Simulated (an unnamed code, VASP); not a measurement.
## CdSe in VASP and in the unnamed code

```xyz
4
Lattice="4.1428 0.0000 0.0000 -2.0714 3.5878 0.0000 0.0000 0.0000 6.8285" Properties=species:S:1:pos:R:3 pbc="T T T"
Cd    0.0000    0.0000    0.0000
Cd    0.0000    0.0000    3.4142
Se    0.0000    2.3919    1.7071
Se    2.0714    1.1959    5.1214
```

Alike in both runs: task single point; functional PBE; k mesh 6 × 6 × 4; occupations fermi-dirac, width 0.02 eV; no spin polarisation.

```csv
,VASP,unnamed code
version,VASP 6.6.1,unnamed code
potentials or method,"VASP PAW PBE potentials, release 64 (Cd, Se)","plane waves, PAW"
plane-wave cutoff (eV),520,420
valence electrons in the cell,36,72
```

|  | VASP | unnamed code | unnamed code less VASP |
| --- | --- | --- | --- |
| pressure (GPa) | -2.7 | -3.0 | -0.25 |
| traceless stress, the component that is largest in VASP (GPa) | -0.21 | -0.21 | -0.001 |

VASP's potentials hold 36 valence electrons a cell and the unnamed code's 72, so a difference there can come from the potentials and not from the codes.

Run times:

|  | VASP | unnamed code |
| --- | --- | --- |
| wall time | not given | 1.8 s |
| run on | 1 core | 2 threads |
| processor | AMD EPYC 9R14 (Zen 4) | Arm Neoverse V2 |
| launch command | `mpirun -np 1 vasp_std > vasp.out` | `dft run input.yaml --threads 2 --pin off --max-ram 2764MiB --backend cpu --events-out ev --progress --plain --runs-dir out` |

Each time is that of a single run on a shared host, so it is rough. A run may also have computed things that aren't shown. The unnamed code was a development build.
